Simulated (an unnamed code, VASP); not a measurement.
Two plane-wave programs on C

File INCAR:

```
  ALGO = Normal
  EDIFF = 1E-6
  ENCUT = 520
  GGA = PE
  ISIF = 2
  ISMEAR = 0
  LASPH = T
  LCHARG = T
  LELF = T
  LREAL = F
  LVHAR = T
  LWAVE = F
  NBANDS = 16
  NELM = 60
  PREC = Accurate
  SIGMA = 0.15
```

KPOINTS

```
k-points
0
Gamma
  18 18 6
```

POSCAR

```
C
1.0
    2.4090531405      0.0000000000      0.0000000000
   -1.2045265702      2.1360716891      0.0000000000
    0.0000000000      0.0000000000      8.5653080463
C
4
Direct
   -0.0576914494      0.0000000000      0.0025000000
    0.0576914494      0.0000000000      0.5025000000
    0.2756407870      0.6666666667      0.0025000000
    0.7243592130      0.3333333333      0.5025000000
```

Input for the unnamed code:

```yaml
crystal:
  lattice:
    - [2.4090531405, 0.0, 0.0]
    - [-1.2045265702, 2.1360716891, 0.0]
    - [0.0, 0.0, 8.5653080463]
  atoms:
    - { symbol: C, position: [-0.0576914494, 0.0, 0.0025] }
    - { symbol: C, position: [0.0576914494, 0.0, 0.5025] }
    - { symbol: C, position: [0.275640787, 0.6666666667, 0.0025] }
    - { symbol: C, position: [0.724359213, 0.3333333333, 0.5025] }
basis:
  ecutwfc: 520.0
kpoints:
  mp_grid: { grid: [18, 18, 6] }
hamiltonian:
  xc: pbe
  pseudopotentials: { kind: paw, paw: { folder: soft_1 } }
scf:
  occupations: { method: gaussian, width: 0.15 }
output:
  forces: true
  stress: true
  eigenvalues: true
```

Change from the starting cell: mode 4 frozen in at -0.142 Å, normal strain along x -0.0233.

Alike in both runs: task single point; functional PBE; k mesh 18 × 18 × 6; occupations gaussian, width 0.15 eV; no spin polarisation.

```csv
,VASP,unnamed code
version,VASP 6.6.1,unnamed code
potentials or method,"VASP PAW PBE potentials, release 64 (C)","scalar-relativistic, plane waves, PAW"
plane-wave cutoff (eV),520,520
valence electrons in the cell,16,16
```

```csv
,VASP,unnamed code,unnamed code less VASP
gap on the k mesh at the Fermi level (eV),0.21,0.21,-0.001
least direct gap on the mesh (eV),0.21,0.21,-0.001
pressure (GPa),8.5,8.1,-0.36
"traceless stress, the component that is largest in VASP (GPa)",12.88,12.65,-0.235
rms of the force components (eV/Å),0.165,0.163,-0.0022
```

Atom by atom the forces differ by 0.002 eV/Å (rms over components).

Time and hardware:

- unnamed code: 24 s of wall time on 2 threads of an Arm Neoverse N1, started by `dft run input.yaml --threads 2 --pin off --max-ram 4096MiB --backend cpu --events-out ev --progress --plain --runs-dir out`.

Each run was timed once on a shared host, so it is rough. A run may also have computed things that aren't shown. The unnamed code was a development build.
